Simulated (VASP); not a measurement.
# Ni: single point with PBE0

Crystal: Ni.

```
Ni
1.0
     0.00000    1.72591    1.72591
     1.72591    0.00000    1.72591
     1.72591    1.72591    0.00000
Ni
1
Direct
  0.00000 0.00000 0.00000
```

- Program: VASP 6.6.1
- Task: single point
- Functional: PBE0
- Potentials or basis: VASP PAW PBE potentials, release 64 (Ni)
- Cutoff: 520 eV
- k mesh: 8 × 8 × 8
- Occupations: fermi-dirac, width 0.05 eV
- Spin: collinear spin, ferromagnetic start
- Starting moments: [1.0] μB

| Property | Result |
| --- | --- |
| Pressure | 7.6 GPa |
| Net moment | 0.70 μB per cell |
| Site moments | Ni +0.72 μB |
| Valence electrons inside the program's atomic spheres | Ni 9.46 |

Levels at points of the mesh, in eV from the Fermi level:
Spin up:
```
           k point  band 1  band 2  band 3  band 4  band 5  band 6  band 7  band 8  band 9  band 10
(0.00, 0.00, 0.00)  -10.91   -5.10   -5.10   -5.10   -3.63   -3.63   25.91   30.40   30.40    30.40
(0.50, 0.00, 0.00)   -7.42   -5.00   -5.00   -2.79   -2.79   -0.60    6.98   24.23   27.66    27.66
(0.50, 0.50, 0.00)   -7.32   -7.04   -2.77   -2.74   -2.74    3.30   10.95   16.98   16.98    22.16
```
Spin down:
| k point | band 3 | band 4 | band 5 | band 6 | band 7 | band 8 |
| --- | --- | --- | --- | --- | --- | --- |
| (0.00, 0.00, 0.00) | -2.76 | -2.76 | -2.75 | -2.75 | 25.28 | 30.15 |
| (0.50, 0.00, 0.00) | -3.77 | -1.23 | 0.40 | 0.40 | 8.06 | 23.77 |
| (0.50, 0.50, 0.00) | -1.82 | 1.35 | 1.35 | 2.61 | 11.14 | 16.73 |

Run time: 61 min on 1 thread of Intel(R) Xeon(R) Platinum 8259CL CPU @ 2.50GHz (Skylake/Cascade Lake) (shared host), peak memory 0.14 GiB.

Caveat: the k points lie up to 0.39 Å⁻¹ apart; the PAW data sets were made with another functional, which shifts forces and pressure a little.
